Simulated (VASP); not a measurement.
Here is a VASP 6.6.1 calculation.

File INCAR:

```
ALGO     = Normal         # electronic algorithm
EDIFF    = 1E-6           # SCF threshold, eV
ENCUT    = 520            # plane-wave cutoff, eV
GGA      = PE             # functional
ISIF     = 2              # what is computed and relaxed
ISMEAR   = -1             # smearing method
LASPH    = T              # aspherical terms in the spheres
LCHARG   = T              # write CHGCAR
LELF     = T              # ELF
LREAL    = F              # projectors in reciprocal space
LVHAR    = T            
LWAVE    = F              # write WAVECAR
NBANDS   = 24             # bands
NELM     = 80             # most SCF steps
PREC     = Accurate       # precision mode
SIGMA    = 0.1            # smearing width, eV
```

KPOINTS

```
k-points
0
Gamma
  5 5 4
```

File POSCAR:

```
HfMoC2
1.0
    3.2670000000     -0.0400900000      0.0517900000
   -0.0400900000      3.2546000000     -0.0112900000
    0.0727900000     -0.0158600000      4.5044000000
Hf Mo C
1 1 2
Direct
    0.0187300000      0.9801900000      0.9896300000
    0.5213800000      0.4956300000      0.5022600000
    0.9900656895      0.0183049033      0.4697502269
    0.4756000000      0.5198300000      0.0385700000
```

Potentials or basis: VASP PAW PBE potentials, release 64 (Hf_pv, Mo_sv, C).

Launch:

```console
$ cat potpaw_PBE.64/Hf_pv/POTCAR potpaw_PBE.64/Mo_sv/POTCAR potpaw_PBE.64/C/POTCAR > POTCAR
$ mpirun -np 1 vasp_std > vasp.out
```

(1) Predict the band gap on the k mesh.

(2) Predict the pressure.

## Answers

(1) zero (band 16 reaches 9.56 eV, above the bottom of band 17 at 8.00 eV).

(2) -8.2 GPa.

Caveat: the k points lie up to 0.39 Å⁻¹ apart; spin-orbit coupling is left out, which moves the levels of the heavy elements; forces of over 1 eV/Å act on the atoms, so gaps and moduli don't describe the material at rest.

The PBE single point behind this (4 atoms in its input) took 20 s of wall time on one MPI rank of Intel Xeon 6975P-C (Granite Rapids). The host was shared with other jobs, which can slow a run.
